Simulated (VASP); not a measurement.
# MnHg (Pm-3m) in VASP: settings compared

The runs below take MnHg through single point, with PBE, LDA.

Program: VASP 6.6.1. These are calculated values, not measurements. Logs are shortened: lines on timing, memory, paths and dates and some standing lists are left out, and cuts for length are marked.

## 1. The cell of the first run

Symmetry: Pm-3m, No. 221, cubic system. Conventional cell: a = 3.315 Å, b = 3.315 Å, c = 3.315 Å, α = 90.00°, β = 90.00°, γ = 90.00°. Within 3.8 Å of Mn (site symmetry m-3m) lie 8 Hg at 2.87 Å and 6 Mn at 3.31 to 3.32 Å. Within 3.8 Å of Hg (site symmetry m-3m) lie 8 Mn at 2.87 Å and 6 Hg at 3.31 Å.

## 2. Single point, PBE

The input, INCAR:

```
  ALGO = Normal
  EDIFF = 1E-7
  ENCUT = 520
  GGA = PE
  ISIF = 2
  ISMEAR = -1
  LASPH = T
  LCHARG = F
  LREAL = F
  LWAVE = F
  NBANDS = 20
  NELM = 60
  PREC = Accurate
  SIGMA = 0.08
```

The input, KPOINTS:

```
k-points
0
Gamma
  11 11 11
```

The input, POSCAR:

```
MnHg
1.0
    3.3150000000      0.0000000000      0.0000000000
    0.0000000000      3.3150000000      0.0000000000
    0.0000000000      0.0000000000      3.3150000000
Mn Hg
1 1
Direct
    0.5000000000      0.5000000000      0.5000000000
    0.0000000000      0.0000000000      0.0000000000
```

Potentials or basis: VASP PAW PBE potentials, release 64 (Mn_pv, Hg).

Started as:

```
$ cat potpaw_PBE.64/Mn_pv/POTCAR potpaw_PBE.64/Hg/POTCAR > POTCAR
$ mpirun -np 1 vasp_std > vasp.out
```

OUTCAR:

```text
EDIFF = 1E-7
   ENCUT = 520
   GGA = PE
   ISIF = 2
   ISMEAR = -1
   LASPH = T
   LREAL = F
   NELM = 60
   PREC = Accurate

 ion  position               nearest neighbor table
   1  0.500  0.500  0.500-   2 2.87   2 2.87   2 2.87   2 2.87   2 2.87   2 2.87   2 2.87   2 2.87

   2  0.000  0.000  0.000-   1 2.87   1 2.87   1 2.87   1 2.87   1 2.87   1 2.87   1 2.87   1 2.87

  LATTYP: Found a simple cubic cell.
 ALAT       =     3.3150000000

  Lattice vectors:

 A1 = (   3.3150000000,   0.0000000000,   0.0000000000)
 A2 = (   0.0000000000,   3.3150000000,   0.0000000000)
 A3 = (   0.0000000000,   0.0000000000,   3.3150000000)

Analysis of symmetry for initial positions (statically):
=====================================================================
 Subroutine PRICEL returns:
 Original cell was already a primitive cell.

 Routine SETGRP: Setting up the symmetry group for a
 simple cubic supercell.

 Subroutine GETGRP returns: Found 48 space group operations
 (whereof 48 operations were pure point group operations)
 out of a pool of 48 trial point group operations.

The static configuration has the point symmetry O_h .

Analysis of symmetry for dynamics (positions and initial velocities):
=====================================================================
 Subroutine PRICEL returns:
 Original cell was already a primitive cell.

 Routine SETGRP: Setting up the symmetry group for a
 simple cubic supercell.

 Subroutine GETGRP returns: Found 48 space group operations
 (whereof 48 operations were pure point group operations)
 out of a pool of 48 trial point group operations.

The dynamic configuration has the point symmetry O_h .

 Subroutine INISYM returns: Found 48 space group operations
 (whereof 48 operations are pure point group operations),
 and found     1 'primitive' translations

----------------------------------------------------------------------------------------

                                     Primitive cell

  volume of cell :      36.4293

  direct lattice vectors                    reciprocal lattice vectors
     3.315000000  0.000000000  0.000000000     0.301659125  0.000000000  0.000000000
     0.000000000  3.315000000  0.000000000     0.000000000  0.301659125  0.000000000
[... 79 lines left out ...]
   ISPIN  =      1    spin polarized calculation?
   LNONCOLLINEAR =      F non collinear calculations
   LSORBIT =      F    spin-orbit coupling
   LASPH  =      T    aspherical Exc in radial PAW
   ENCUT  =  520.0 eV  38.22 Ry    6.18 a.u.   6.16  6.16  6.16*2*pi/ulx,y,z
   NELM   =     60;   NELMIN=  2; NELMDL= -5     # of ELM steps
   EDIFF  = 0.1E-06   stopping-criterion for ELM
   LREAL  =      F    real-space projection
   EDIFFG = 0.1E-05   stopping-criterion for IOM
   NSW    =      0    number of steps for IOM
   IBRION =     -1    ionic relax: 0-MD 1-quasi-New 2-CG
   NFREE  =      0    steps in history (QN), initial steepest desc. (CG)
   ISIF   =      2    stress and relaxation
   ISYM   =      2    0-nonsym 1-usesym 2-fastsym
   POTIM  = 0.5000    time-step for ionic-motion
   TEBEG  =    0.0;   TEEND  =   0.0 temperature during run
   PSTRESS=    0.0 pullay stress
   NELECT =      25.0000    total number of electrons
   NUPDOWN=      -1.0000    fix difference up-down
   EMIN   =  10.00;   EMAX   =-10.00  energy-range for DOS
   EFERMI =   0.00;   METHOD = LEGACY
   ISMEAR =    -1;   SIGMA  =   0.08  broadening in eV -4-tet -1-fermi 0-gaus
   EFERMI_NEDOS =   21; number of points for ismear=-14 and -15
   IALGO  =     38    algorithm
   IMIX   =      4    mixing-type and parameters
     AMIX     =   0.40;   BMIX     =  1.00
     AMIX_MAG =   1.60;   BMIX_MAG =  1.00
  volume/ion in A,a.u.               =      18.21       122.92
  Fermi-wavevector in a.u.,A,eV,Ry     =   1.444014  2.728790 28.370534  2.085175
  Thomas-Fermi vector in A             =   2.562356
   LORBIT       =      0    0 simple, 1 ext, 2 COOP (PROOUT), +10 PAW based schemes
   GGA     = PE    functional components
   LHFCALC =     F    Hartree Fock is set to
   AEXX    =    0.0000 exact exchange contribution
   IVDW    =     0    specifies the selected vdW correction
   LEPSILON=     F    determine dielectric tensor
   LRPA    =     F    only Hartree local field effects (RPA)
 non-spin polarized calculation
  energy-cutoff  :      520.00
  volume of cell :       36.43
 maximum number of plane-waves:       992
 NGX is ok and might be reduce to    28
   NGX = 13   NGY = 13   NGZ = 13

 number of electron      25.0000012 magnetization

 Free energy of the ion-electron system (eV)
  ---------------------------------------------------
  ext. energy  EPLUGINS =         0.00000000
  ---------------------------------------------------
  free energy    TOTEN  =        -7.08304157 eV

  energy without entropy =       -6.96564413  energy(sigma->0) =       -7.02434285

 E-fermi :   4.7497     XC(G=0): -11.7300

 val. band max:        4.7453168269   @ k =   0.1818   0.0000   0.0000
 cond. band min:       4.7581686552   @ k =   0.2727   0.1818   0.1818
 fundamental gap:      0.0128518283
 Fermi energy:         4.7497456011

 k-point     1 :       0.0000    0.0000    0.0000
  band No.  band energies     occupation
      1     -42.8752      2.00000
      2     -42.8752      2.00000
      3     -42.8752      2.00000
      4      -4.0699      2.00000
      5      -2.9395      2.00000
      6      -2.9395      2.00000
[... 541 lines left out ...]
     19      17.8368      0.00000
     20      18.5577      0.00000

 [... further k-points ...]

------------------------ aborting loop because EDIFF is reached ----------------------------------------

  FORCE on cell =-STRESS in cart. coord.  units (eV):
  Direction    XX          YY          ZZ          XY          YZ          ZX
  --------------------------------------------------------------------------------------
  -------------------------------------------------------------------------------------
  Total       -3.1975307     -3.1975307     -3.1975307      0.0000000      0.0000000     -0.0000000
  in kB     -140.6289434   -140.6289434   -140.6289434      0.0000000      0.0000000     -0.0000000
  external PRESSURE =    -140.6289434 kB  Pullay stress =       0.0000000 kB

 VOLUME and BASIS-vectors are now :
 -----------------------------------------------------------------------------
  energy-cutoff  :      520.00
  volume of cell :       36.43
      direct lattice vectors                 reciprocal lattice vectors
     3.315000000  0.000000000  0.000000000     0.301659125  0.000000000  0.000000000
     0.000000000  3.315000000  0.000000000     0.000000000  0.301659125  0.000000000
     0.000000000  0.000000000  3.315000000     0.000000000  0.000000000  0.301659125

 POSITION                                       TOTAL-FORCE (eV/Angst)
 -----------------------------------------------------------------------------------
      1.65750      1.65750      1.65750         0.000000      0.000000      0.000000
      0.00000      0.00000      0.00000         0.000000      0.000000      0.000000
 -----------------------------------------------------------------------------------
    total drift:                                0.000000      0.000000      0.000000

  FREE ENERGIE OF THE ION-ELECTRON SYSTEM (eV)
  ---------------------------------------------------
  free  energy   TOTEN  =        -7.0830415705 eV

  energy  without entropy=       -6.9656441276  energy(sigma->0) =       -7.02434285
```

OSZICAR:

```text
N       E                     dE             d eps       ncg     rms          rms(c)
DAV:   1     0.229837812888E+03    0.22984E+03   -0.14417E+04  2240   0.141E+03
DAV:   2    -0.858439821038E+00   -0.23070E+03   -0.22278E+03  2260   0.384E+02
DAV:   3    -0.809002283711E+01   -0.72316E+01   -0.71880E+01  2444   0.794E+01
DAV:   4    -0.814718354697E+01   -0.57161E-01   -0.57151E-01  2496   0.671E+00
DAV:   5    -0.814814485855E+01   -0.96131E-03   -0.96130E-03  2452   0.782E-01    0.104E+01
DAV:   6    -0.853247841794E+01   -0.38433E+00   -0.24893E+01  2480   0.339E+01    0.117E+01
DAV:   7    -0.712146522989E+01    0.14110E+01   -0.12675E+01  2500   0.268E+01    0.458E+00
DAV:   8    -0.708783636267E+01    0.33629E-01   -0.23650E-01  2380   0.371E+00    0.203E+00
DAV:   9    -0.708340467228E+01    0.44317E-02   -0.21899E-02  2416   0.132E+00    0.142E-01
DAV:  10    -0.708302804242E+01    0.37663E-03   -0.91622E-04  2412   0.358E-01    0.517E-02
DAV:  11    -0.708304044886E+01   -0.12406E-04   -0.17919E-04  2444   0.111E-01    0.270E-02
DAV:  12    -0.708304222872E+01   -0.17799E-05   -0.37230E-05  2360   0.688E-02    0.969E-03
DAV:  13    -0.708304148195E+01    0.74677E-06   -0.23047E-06  2472   0.164E-02    0.191E-03
DAV:  14    -0.708304158549E+01   -0.10355E-06   -0.25688E-08  1308   0.144E-03    0.318E-04
DAV:  15    -0.708304157055E+01    0.14947E-07   -0.53796E-09  1232   0.650E-04
   1 F= -.70830416E+01 E0= -.70243428E+01  d E =-.117397E+00
```

stdout:

```text
POSCAR found type information on POSCAR MnHg
 POSCAR found :  2 types and       2 ions
 scaLAPACK will be used
 LDA part: xc-table for (Slater+PW92), standard interpolation
 POSCAR, INCAR and KPOINTS ok, starting setup
 FFT: planning ... GRIDC
 FFT: planning ... GRID_SOFT
 FFT: planning ... GRID
 WAVECAR not read
 entering main loop
```

It took 21 s on 1 thread of AMD EPYC 9R45 (Zen 5), shared host; peak memory 0.16 GiB.

What came out:

```yaml
Free_energy: -7.0830 eV
Pressure: -14.1 GPa
Band_gap_on_the_k_mesh: zero (an odd number of electrons rules out a gap without spin polarisation)
```

Caveat: the cell stands under tension; spin-orbit coupling is left out, which moves the levels of the heavy elements; the run has no spin polarisation. Spin polarisation is off, so any magnetic state and its effect on volume and gap are missing.

## 3. Single point, LDA, collinear spin, ferromagnetic start

The input, INCAR:

```
  PREC = Accurate
  ENCUT = 520
  EDIFF = 1E-6
  ISMEAR = -1
  SIGMA = 0.08
  LREAL = False
  LASPH = True
  NELM = 150
  ALGO = Normal
  ISIF = 2
  LWAVE = False
  LCHARG = False
  ISPIN = 2
  MAGMOM = 4 0
  LORBIT = 11
  LMAXMIX = 4
  NBANDS = 24
```

The input, KPOINTS:

```
regular mesh
0
Gamma
  11 11 11
```

POSCAR is that of step 2.

Potentials or basis: VASP PAW LDA potentials, release 64 (Mn_pv, Hg).

Started as:

```
$ cat potpaw_LDA.64/Mn_pv/POTCAR potpaw_LDA.64/Hg/POTCAR > POTCAR
$ mpirun -np 1 vasp_std > vasp.out
```

Run time: 41 s. Hardware: 1 thread of AMD EPYC 9R45 (Zen 5), shared host; peak memory 0.17 GiB.

Results (log left out):

| Quantity | Value |
| --- | --- |
| Free energy | -9.9045 eV |
| Pressure | -9.9 GPa |
| Net moment | 3.70 μB per cell |
| Site moments | Mn +3.60; Hg -0.05 μB |
| Valence electrons inside the program's atomic spheres | Mn 11.44; Hg 10.58 |

Levels at points of the mesh, in eV from the Fermi level:
Spin up:
```tsv
k point	band 10	band 11	band 12	band 13	band 14	band 15	band 16	band 17	band 18	band 19
(0.00, 0.00, 0.00)	-2.47	-2.47	-1.64	-1.64	-1.64	4.98	4.98	4.98	8.76	11.43
```
Spin down:
```tsv
k point	band 7	band 8	band 9	band 10	band 11	band 12	band 13	band 14	band 15	band 16
(0.00, 0.00, 0.00)	-6.95	-6.95	-6.95	0.19	0.19	1.40	1.40	1.40	5.38	5.38
```

Caveat: the cell stands under tension; spin-orbit coupling is left out, which moves the levels of the heavy elements.
